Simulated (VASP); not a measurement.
Input of a VASP 6.6.1 run:

The input POSCAR:

```
BAs
1.0
    0.0000000000      2.3885000000      2.3885000000
    2.3885000000      0.0000000000      2.3885000000
    2.3885000000      2.3885000000      0.0000000000
B As
1 1
Direct
    0.0000000000      0.0000000000      0.0000000000
    0.2500000000      0.2500000000      0.2500000000
```

The input INCAR.step1:

```
SYSTEM = BAs
  PREC = Accurate
  ENCUT = 420
  EDIFF = 1E-5
  ISMEAR = 0
  SIGMA = 0.01
  LREAL = .False.
  LASPH = .True.
  NELM = 120
  ALGO = Normal
  ISIF = 2
  LWAVE = .True.
  LCHARG = .False.
  NBANDS = 11
  GGA = PE
  GGA_COMPAT = .False.
```

The input INCAR.step2:

```
SYSTEM = BAs
  PREC = Accurate
  ENCUT = 420
  EDIFF = 1E-6
  ISMEAR = 0
  SIGMA = 0.01
  LREAL = .False.
  LASPH = .True.
  NELM = 120
  ALGO = Normal
  ISIF = 2
  LWAVE = .False.
  LCHARG = .False.
  GGA = PE
  LHFCALC = .True.
  AEXX = 0.15
  HFSCREEN = 0.20786987370883472
  PRECFOCK = Normal
  NBANDS = 11
  ISTART = 1
  GGA_COMPAT = .False.
```

File KPOINTS:

```
Automatic mesh
0
Gamma
  4 4 4
  0 0 0
```

Potentials or basis: VASP PAW PBE potentials, release 64 (B, As).

The run is started by

```bash
$ cat potpaw_PBE.64/B/POTCAR potpaw_PBE.64/As/POTCAR > POTCAR
$ cp INCAR.step1 INCAR
$ mpirun -np 1 vasp_std > vasp.out
$ cp INCAR.step2 INCAR
$ mpirun -np 1 vasp_std > vasp.out
```

**Question.** What does it give for the pressure?

**Answer.** 1.6 GPa.

**Question.** Estimate the band gap on the k mesh.

**Answer.** 1.83 eV (least direct gap 3.78 eV).

Caveat: the k points lie up to 0.57 Å⁻¹ apart; the PAW data sets were made with another functional, which shifts forces and pressure a little. A k mesh can miss the band edges.

The VASP run behind this (2 atoms in its input) took 1.7 min of wall time on one MPI rank of Intel Xeon (Emerald Rapids). The host was shared, so the time is rough.
